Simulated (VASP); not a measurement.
Input of a VASP 6.6.1 run:

File POSCAR:

```
BN
1.0
   -2.5439665234      0.0000000000      0.0000000000
   -1.2719832617     -2.2031396357      0.0000000000
    0.0000000000      0.0000000000     12.6232348039
B N
6 6
Direct
    0.6666666667      0.6666666667      0.3332665303
    0.6666666667      0.6666666667      0.6665998636
    0.6666666667      0.6666666667      0.9999331970
    0.3333333333      0.3333333333      0.1665998636
    0.3333333333      0.3333333333      0.4999331970
    0.3333333333      0.3333333333      0.8332665303
    0.6666666667      0.6666666667      0.2084001364
    0.6666666667      0.6666666667      0.5417334697
    0.6666666667      0.6666666667      0.8750668030
    0.3333333333      0.3333333333      0.0417334697
    0.3333333333      0.3333333333      0.3750668030
    0.3333333333      0.3333333333      0.7084001364
```

Contents of INCAR.step1:

```
SYSTEM = BN
PREC = Accurate
ENCUT = 1460
ISMEAR = 0
SIGMA = 0.05
LREAL = .False.
LASPH = .True.
NELM = 120
NBANDS = 36
GGA = PE
ALGO = Normal
EDIFF = 1E-5
LWAVE = .True.
LCHARG = .False.
GGA_COMPAT = .False.
```

INCAR.step2

```
SYSTEM = BN
PREC = Accurate
ENCUT = 1460
EDIFF = 1E-6
ISMEAR = 0
SIGMA = 0.05
LREAL = .False.
LASPH = .True.
NELM = 120
ALGO = Normal
ISIF = 2
LWAVE = .False.
LCHARG = .False.
METAGGA = R2SCAN
LMIXTAU = .True.
NBANDS = 36
ISTART = 1
GGA_COMPAT = .False.
```

KPOINTS

```
Automatic mesh
0
Gamma
  10 10 2
  0 0 0
```

Potentials or basis: VASP PAW PBE potentials, release 64 (B_h, N_h).

Launch:

```sh
$ cat potpaw_PBE.64/B_h/POTCAR potpaw_PBE.64/N_h/POTCAR > POTCAR
$ cp INCAR.step1 INCAR
$ mpirun -np 1 vasp_std > vasp.out
$ cp INCAR.step2 INCAR
$ mpirun -np 1 vasp_std > vasp.out
```

(1) Predict the pressure.

(2) What does it give for the band gap on the k mesh?

Answers

(1) -0.4 GPa.

(2) 5.94 eV.

Caveat: the PAW data sets were made with another functional, which shifts forces and pressure a little.

The r2SCAN single point behind this (12 atoms in its input) needed 17 min of wall time on one MPI rank of Intel Xeon Platinum 8488C (Sapphire Rapids). The host was shared with other jobs, which can slow a run.
